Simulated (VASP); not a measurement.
# Fe3N (P6_322) in VASP: a series of runs

Fe3N is run at these levels: LDA; tasks: single point.

All numbers are computed with VASP 6.6.1; they aren't measurements. Logs are shortened: lines on timing, memory, paths and dates and some standing lists are left out, and cuts for length are marked.

## (1) The cell of the first run

Symmetry: P6_322, No. 182, hexagonal system. The conventional cell has a = 4.716 Å, b = 4.716 Å, c = 4.394 Å, α = 90.00°, β = 90.00°, γ = 120.00°. Within 2.5 Å of Fe (site symmetry 2) lie 2 N at 1.92 Å. Within 2.5 Å of N (site symmetry 32) lie 6 Fe at 1.92 Å.

## (2) Single point, LDA

Input file INCAR:

```
PREC     = Accurate       # precision mode
ENCUT    = 600            # plane-wave cutoff, eV
EDIFF    = 1E-6           # SCF threshold, eV
ISMEAR   = 0              # smearing method
SIGMA    = 0.05           # smearing width, eV
LREAL    = F              # projectors in reciprocal space
LASPH    = T              # aspherical terms in the spheres
NELM     = 120            # most SCF steps
ALGO     = Normal         # electronic algorithm
ISIF     = 2              # what is computed and relaxed
LWAVE    = F              # write WAVECAR
LCHARG   = F              # write CHGCAR
NBANDS   = 39             # bands
GGA_COMPAT= F
```

Input file KPOINTS:

```
Automatic mesh
0
Gamma
  5 5 5
```

Input file POSCAR:

```
Fe3N
1.0
    4.7160018200      0.0000000000      0.0000000000
   -2.3580009100      4.0841773800      0.0000000000
    0.0000000000      0.0000000000      4.3940000000
Fe N
6 2
Direct
    0.0000000000      0.6665500000      0.0000000000
    0.3334500000      0.3334500000      0.0000000000
    0.6665500000      0.0000000000      0.0000000000
    0.3334500000      0.0000000000      0.5000000000
    0.6665500000      0.6665500000      0.5000000000
    0.0000000000      0.3334500000      0.5000000000
    0.3333333300      0.6666666700      0.2500000000
    0.6666666700      0.3333333300      0.7500000000
```

Potentials or basis: VASP PAW LDA potentials, release 64 (Fe, N).

Launch:

```console
> cat potpaw_LDA.64/Fe/POTCAR potpaw_LDA.64/N/POTCAR > POTCAR
> mpirun -np 1 vasp_std > vasp.out
```

OUTCAR:

```text
PREC = Accurate
   ENCUT = 600
   EDIFF = 1E-6
   ISMEAR = 0
   LREAL = F
   LASPH = T
   NELM = 120
   ISIF = 2

 ion  position               nearest neighbor table
   1  0.000  0.667  0.000-   7 1.92   8 1.92   6 2.70   6 2.70   4 2.70   4 2.70   5 2.70   5 2.70
                             3 2.72   3 2.72   2 2.72   2 2.72   2 2.72   3 2.72
   2  0.333  0.333  0.000-   7 1.92   8 1.92   5 2.70   5 2.70   4 2.70   4 2.70   6 2.70   6 2.70
                             3 2.72   3 2.72   1 2.72   1 2.72   1 2.72   3 2.72
   3  0.667  0.000  0.000-   8 1.92   7 1.92   4 2.70   4 2.70   6 2.70   5 2.70   5 2.70   6 2.70
                             1 2.72   2 2.72   2 2.72   1 2.72   1 2.72   2 2.72
   4  0.333  0.000  0.500-   7 1.92   8 1.92   3 2.70   3 2.70   1 2.70   1 2.70   2 2.70   2 2.70
                             5 2.72   6 2.72   6 2.72   5 2.72   6 2.72   5 2.72
   5  0.667  0.667  0.500-   8 1.92   7 1.92   2 2.70   2 2.70   3 2.70   3 2.70   1 2.70   1 2.70
                             4 2.72   4 2.72   6 2.72   6 2.72   6 2.72   4 2.72
   6  0.000  0.333  0.500-   8 1.92   7 1.92   1 2.70   1 2.70   3 2.70   3 2.70   2 2.70   2 2.70
                             4 2.72   4 2.72   5 2.72   5 2.72   5 2.72   4 2.72
   7  0.333  0.667  0.250-   4 1.92   1 1.92   3 1.92   6 1.92   2 1.92   5 1.92
   8  0.667  0.333  0.750-   3 1.92   6 1.92   4 1.92   1 1.92   5 1.92   2 1.92

  LATTYP: Found a hexagonal cell.
 ALAT       =     4.7160018200
 C/A-ratio  =     0.9317214386

  Lattice vectors:

 A1 = (   4.7160018200,   0.0000000000,   0.0000000000)
 A2 = (  -2.3580009100,   4.0841773800,   0.0000000000)
 A3 = (   0.0000000000,   0.0000000000,   4.3940000000)

Analysis of symmetry for initial positions (statically):
=====================================================================
 Subroutine PRICEL returns:
 Original cell was already a primitive cell.

 Routine SETGRP: Setting up the symmetry group for a
 hexagonal supercell.

 Subroutine GETGRP returns: Found 12 space group operations
 (whereof  6 operations were pure point group operations)
 out of a pool of 24 trial point group operations.

The static configuration has the point symmetry D_3 .
 The point group associated with its full space group is D_6 .

Analysis of symmetry for dynamics (positions and initial velocities):
=====================================================================
 Subroutine PRICEL returns:
 Original cell was already a primitive cell.

 Routine SETGRP: Setting up the symmetry group for a
 hexagonal supercell.

 Subroutine GETGRP returns: Found 12 space group operations
 (whereof  6 operations were pure point group operations)
 out of a pool of 24 trial point group operations.

The dynamic configuration has the point symmetry D_3 .
 The point group associated with its full space group is D_6 .

 Subroutine INISYM returns: Found 12 space group operations
 (whereof  6 operations are pure point group operations),
 and found     1 'primitive' translations

----------------------------------------------------------------------------------------

                                     Primitive cell

  volume of cell :      84.6328

  direct lattice vectors                    reciprocal lattice vectors
     4.716001820  0.000000000  0.000000000     0.212044023  0.122423674  0.000000000
    -2.358000910  4.084177380  0.000000000     0.000000000  0.244847348  0.000000000
     0.000000000  0.000000000  4.394000000     0.000000000  0.000000000  0.227583068

  length of vectors
     4.716001820  4.716001820  4.394000000     0.244847348  0.244847348  0.227583068

  position of ions in fractional coordinates (direct lattice)
     0.000000000  0.666550000  0.000000000
     0.333450000  0.333450000  0.000000000
     0.666550000  0.000000000  0.000000000
     0.333450000  0.000000000  0.500000000
     0.666550000  0.666550000  0.500000000
     0.000000000  0.333450000  0.500000000
     0.333333330  0.666666670  0.250000000
     0.666666670  0.333333330  0.750000000

  ion indices of the primitive-cell ions
   primitive index   ion index
                 1           1
                 2           2
                 3           3
                 4           4
                 5           5
                 6           6
                 7           7
                 8           8

----------------------------------------------------------------------------------------

 KPOINTS: Automatic mesh

Automatic generation of k-mesh.
 Grid dimensions read from file:
 generate k-points for:    5    5    5

 Generating k-lattice:

  Cartesian coordinates                     Fractional coordinates (reciprocal lattice)
     0.042408805  0.024484735  0.000000000     0.200000000 -0.000000000  0.000000000
     0.000000000  0.048969470  0.000000000     0.000000000  0.200000000  0.000000000
     0.000000000  0.000000000  0.045516614     0.000000000  0.000000000  0.200000000

  Length of vectors
     0.048969470  0.048969470  0.045516614

  Shift w.r.t. Gamma in fractional coordinates (k-lattice)
     0.000000000  0.000000000  0.000000000

 Subroutine IBZKPT returns following result:
 ===========================================

 Found     15 irreducible k-points:

 Following reciprocal coordinates:
            Coordinates               Weight
  0.000000  0.000000  0.000000      1.000000
  0.200000  0.000000  0.000000      6.000000
  0.400000  0.000000  0.000000      6.000000
  0.200000  0.200000  0.000000      6.000000
  0.400000  0.200000  0.000000      6.000000
  0.000000  0.000000  0.200000      2.000000
  0.200000  0.000000  0.200000     12.000000
  0.400000  0.000000  0.200000     12.000000
  0.200000  0.200000  0.200000     12.000000
  0.400000  0.200000  0.200000     12.000000
  0.000000  0.000000  0.400000      2.000000
  0.200000  0.000000  0.400000     12.000000
  0.400000  0.000000  0.400000     12.000000
  0.200000  0.200000  0.400000     12.000000
  0.400000  0.200000  0.400000     12.000000
   k-points           NKPTS =     15   k-points in BZ     NKDIM =     15   number of bands    NBANDS=     39
   number of dos      NEDOS =    301   number of ions     NIONS =      8
   total plane-waves  NPLWV =  57600
   dimension x,y,z NGX =    40 NGY =   40 NGZ =   36
   dimension x,y,z NGXF=    80 NGYF=   80 NGZF=   72
   ions per type =               6   2
   NGX,Y,Z   is equivalent  to a cutoff of  14.10, 14.10, 13.62 a.u.
   NGXF,Y,Z  is equivalent  to a cutoff of  28.20, 28.20, 27.24 a.u.
 SYSTEM =  unknown system
   PREC   = accura    normal or accurate (medium, high low for compatibility)
   ISTART =      0    job   : 0-new  1-cont  2-samecut
   ICHARG =      2    charge: 1-file 2-atom 10-const
   ISPIN  =      1    spin polarized calculation?
   LNONCOLLINEAR =      F non collinear calculations
   LSORBIT =      F    spin-orbit coupling
   LASPH  =      T    aspherical Exc in radial PAW
   ENCUT  =  600.0 eV  44.10 Ry    6.64 a.u.   9.42  9.42  8.78*2*pi/ulx,y,z
   NELM   =    120;   NELMIN=  2; NELMDL= -5     # of ELM steps
   EDIFF  = 0.1E-05   stopping-criterion for ELM
   LREAL  =      F    real-space projection
   EDIFFG = 0.1E-04   stopping-criterion for IOM
   NSW    =      0    number of steps for IOM
   IBRION =     -1    ionic relax: 0-MD 1-quasi-New 2-CG
   NFREE  =      0    steps in history (QN), initial steepest desc. (CG)
   ISIF   =      2    stress and relaxation
   ISYM   =      2    0-nonsym 1-usesym 2-fastsym
   POTIM  = 0.5000    time-step for ionic-motion
   TEBEG  =    0.0;   TEEND  =   0.0 temperature during run
   PSTRESS=    0.0 pullay stress
   NELECT =      58.0000    total number of electrons
   NUPDOWN=      -1.0000    fix difference up-down
   EMIN   =  10.00;   EMAX   =-10.00  energy-range for DOS
   EFERMI =   0.00;   METHOD = LEGACY
   ISMEAR =     0;   SIGMA  =   0.05  broadening in eV -4-tet -1-fermi 0-gaus
   EFERMI_NEDOS =   21; number of points for ismear=-14 and -15
   IALGO  =     38    algorithm
   IMIX   =      4    mixing-type and parameters
     AMIX     =   0.40;   BMIX     =  1.00
     AMIX_MAG =   1.60;   BMIX_MAG =  1.00
  volume/ion in A,a.u.               =      10.58        71.39
  Fermi-wavevector in a.u.,A,eV,Ry     =   1.443349  2.727534 28.344415  2.083256
  Thomas-Fermi vector in A             =   2.561766
   LORBIT       =      0    0 simple, 1 ext, 2 COOP (PROOUT), +10 PAW based schemes
   GGA     = CA    functional components
   LHFCALC =     F    Hartree Fock is set to
   AEXX    =    0.0000 exact exchange contribution
   IVDW    =     0    specifies the selected vdW correction
   LEPSILON=     F    determine dielectric tensor
   LRPA    =     F    only Hartree local field effects (RPA)
 non-spin polarized calculation
 Gauss-broadening in eV      SIGMA  =   0.05
  energy-cutoff  :      600.00
  volume of cell :       84.63
 maximum number of plane-waves:      2844
 NGX is ok and might be reduce to    40

 number of electron      57.9999996 magnetization

 Free energy of the ion-electron system (eV)
  ---------------------------------------------------
  ext. energy  EPLUGINS =         0.00000000
  ---------------------------------------------------
  free energy    TOTEN  =       -73.23635474 eV

  energy without entropy =      -73.20784823  energy(sigma->0) =      -73.22210149

 E-fermi :   5.6652     XC(G=0): -13.0965

 val. band max:        5.6614184415   @ k =   0.4000   0.2000   0.2000
 cond. band min:       5.6721338409   @ k =   0.2000   0.2000   0.0000
 fundamental gap:      0.0107153994
 Fermi energy:         5.6651570914

 k-point     1 :       0.0000    0.0000    0.0000
  band No.  band energies     occupation
      1     -11.1613      2.00000
      2     -10.0048      2.00000
      3      -1.6756      2.00000
      4      -0.9098      2.00000
      5      -0.9098      2.00000
      6      -0.7700      2.00000
[... 31 lines left out ...]
     38       7.5665      0.00000
     39       7.8412      0.00000
[... 586 lines left out ...]
     38       7.8330      0.00000
     39       8.8183      0.00000

------------------------ aborting loop because EDIFF is reached ----------------------------------------

  FORCE on cell =-STRESS in cart. coord.  units (eV):
  Direction    XX          YY          ZZ          XY          YZ          ZX
  --------------------------------------------------------------------------------------
  -------------------------------------------------------------------------------------
  Total      -21.1343027    -21.1343027    -18.1977537     -0.0000000      0.0000000      0.0000000
  in kB     -400.0920242   -400.0920241   -344.5004181     -0.0000000      0.0000000      0.0000000
  external PRESSURE =    -381.5614888 kB  Pullay stress =       0.0000000 kB

 VOLUME and BASIS-vectors are now :
 -----------------------------------------------------------------------------
  energy-cutoff  :      600.00
  volume of cell :       84.63
      direct lattice vectors                 reciprocal lattice vectors
     4.716001820  0.000000000  0.000000000     0.212044023  0.122423674  0.000000000
    -2.358000910  4.084177380  0.000000000     0.000000000  0.244847348  0.000000000
     0.000000000  0.000000000  4.394000000     0.000000000  0.000000000  0.227583068

 POSITION                                       TOTAL-FORCE (eV/Angst)
 -----------------------------------------------------------------------------------
     -1.57173      2.72231      0.00000         0.090862     -0.157377     -0.000000
      0.78628      1.36187      0.00000         0.090862      0.157377      0.000000
      3.14345      0.00000      0.00000        -0.181724      0.000000      0.000000
      1.57255      0.00000      2.19700         0.181724      0.000000     -0.000000
      1.57173      2.72231      2.19700        -0.090862     -0.157377     -0.000000
     -0.78628      1.36187      2.19700        -0.090862      0.157377      0.000000
     -0.00000      2.72278      1.09850         0.000000      0.000000     -0.000000
      2.35800      1.36139      3.29550         0.000000      0.000000     -0.000000
 -----------------------------------------------------------------------------------
    total drift:                               -0.000013      0.000006     -0.000003

  FREE ENERGIE OF THE ION-ELECTRON SYSTEM (eV)
  ---------------------------------------------------
  free  energy   TOTEN  =       -73.2363547450 eV

  energy  without entropy=      -73.2078482265  energy(sigma->0) =      -73.22210149
```

Run time: 2 min. Hardware: 1 thread of Intel Xeon 8259CL, shared host; peak memory 0.21 GiB.

What came out:

```yaml
Free_energy: -73.2364 eV
Pressure: -38.2 GPa
Largest_force: 0.182 eV/Å
Band_gap_on_the_k_mesh: zero (bands 29 and 30 overlap by 0.07 eV)
```

Forces in eV/Å, atoms in the order of the input:
```
Fe   0.091 -0.157  0.000
Fe   0.091  0.157  0.000
Fe  -0.182  0.000  0.000
Fe   0.182  0.000  0.000
Fe  -0.091 -0.157  0.000
Fe  -0.091  0.157  0.000
N    0.000  0.000  0.000
N    0.000  0.000  0.000
```

Stress tensor (GPa, compression positive):
```
-40.01   0.00   0.00
  0.00 -40.01   0.00
  0.00   0.00 -34.45
```

Caveat: the stress differs along the axes, from -40 to -34 GPa; the run has no spin polarisation.

## (3) Single point, LDA

Input file INCAR:

```
SYSTEM = Fe3N
PREC = Accurate
ENCUT = 600
EDIFF = 1E-6
ISMEAR = 0
SIGMA = 0.05
LREAL = .FALSE.
LASPH = .TRUE.
NELM = 120
ALGO = Normal
ISIF = 2
LWAVE = .FALSE.
LCHARG = .FALSE.
GGA = CA
NBANDS = 39
GGA_COMPAT = .FALSE.
```

Input file KPOINTS:

```
Automatic mesh
0
G
  5 5 5
  0 0 0
```

POSCAR is that of step 2.

Potentials or basis: VASP PAW LDA potentials, release 64 (Fe, N).

Launch:

```console
> cat potpaw_LDA.64/Fe/POTCAR potpaw_LDA.64/N/POTCAR > POTCAR
> mpirun -np 1 vasp_std > vasp.out
```

OUTCAR:

```text
SYSTEM = Fe3N
   PREC = Accurate
   ENCUT = 600
   EDIFF = 1E-6
   ISMEAR = 0
   LREAL = .FALSE.
   LASPH = .TRUE.
   NELM = 120
   ISIF = 2
   GGA = CA

 ion  position               nearest neighbor table
   1  0.000  0.667  0.000-   7 1.92   8 1.92   6 2.70   6 2.70   4 2.70   4 2.70   5 2.70   5 2.70
                             3 2.72   3 2.72   2 2.72   2 2.72   2 2.72   3 2.72
   2  0.333  0.333  0.000-   7 1.92   8 1.92   5 2.70   5 2.70   4 2.70   4 2.70   6 2.70   6 2.70
                             3 2.72   3 2.72   1 2.72   1 2.72   1 2.72   3 2.72
   3  0.667  0.000  0.000-   8 1.92   7 1.92   4 2.70   4 2.70   6 2.70   5 2.70   5 2.70   6 2.70
[... 842 lines left out ...]
  Total      -21.1343027    -21.1343027    -18.1977537     -0.0000000      0.0000000      0.0000000
  in kB     -400.0920242   -400.0920241   -344.5004181     -0.0000000      0.0000000      0.0000000
  external PRESSURE =    -381.5614888 kB  Pullay stress =       0.0000000 kB

 VOLUME and BASIS-vectors are now :
 -----------------------------------------------------------------------------
  energy-cutoff  :      600.00
  volume of cell :       84.63
      direct lattice vectors                 reciprocal lattice vectors
     4.716001820  0.000000000  0.000000000     0.212044023  0.122423674  0.000000000
    -2.358000910  4.084177380  0.000000000     0.000000000  0.244847348  0.000000000
     0.000000000  0.000000000  4.394000000     0.000000000  0.000000000  0.227583068

 POSITION                                       TOTAL-FORCE (eV/Angst)
 -----------------------------------------------------------------------------------
     -1.57173      2.72231      0.00000         0.090862     -0.157377     -0.000000
      0.78628      1.36187      0.00000         0.090862      0.157377      0.000000
      3.14345      0.00000      0.00000        -0.181724      0.000000      0.000000
      1.57255      0.00000      2.19700         0.181724      0.000000     -0.000000
      1.57173      2.72231      2.19700        -0.090862     -0.157377     -0.000000
     -0.78628      1.36187      2.19700        -0.090862      0.157377      0.000000
     -0.00000      2.72278      1.09850         0.000000      0.000000     -0.000000
      2.35800      1.36139      3.29550         0.000000      0.000000     -0.000000
 -----------------------------------------------------------------------------------
    total drift:                               -0.000013      0.000006     -0.000003

  FREE ENERGIE OF THE ION-ELECTRON SYSTEM (eV)
  ---------------------------------------------------
  free  energy   TOTEN  =       -73.2363547450 eV

  energy  without entropy=      -73.2078482265  energy(sigma->0) =      -73.22210149
```

It took 2 min on 1 thread of Intel Xeon 8259CL, shared host; peak memory 0.22 GiB.

Results:

* Free energy: -73.2364 eV
* Pressure: -38.2 GPa
* Largest force: 0.182 eV/Å
* Band gap on the k mesh: zero (bands 29 and 30 overlap by 0.07 eV)

Forces on the atoms (eV/Å):
```
Fe   0.091 -0.157  0.000
Fe   0.091  0.157  0.000
Fe  -0.182  0.000  0.000
Fe   0.182  0.000  0.000
Fe  -0.091 -0.157  0.000
Fe  -0.091  0.157  0.000
N    0.000  0.000  0.000
N    0.000  0.000  0.000
```

Caveat: the stress differs along the axes, from -40 to -34 GPa; the run has no spin polarisation. Spin polarisation is off, so any magnetic state and its effect on volume and gap are missing.
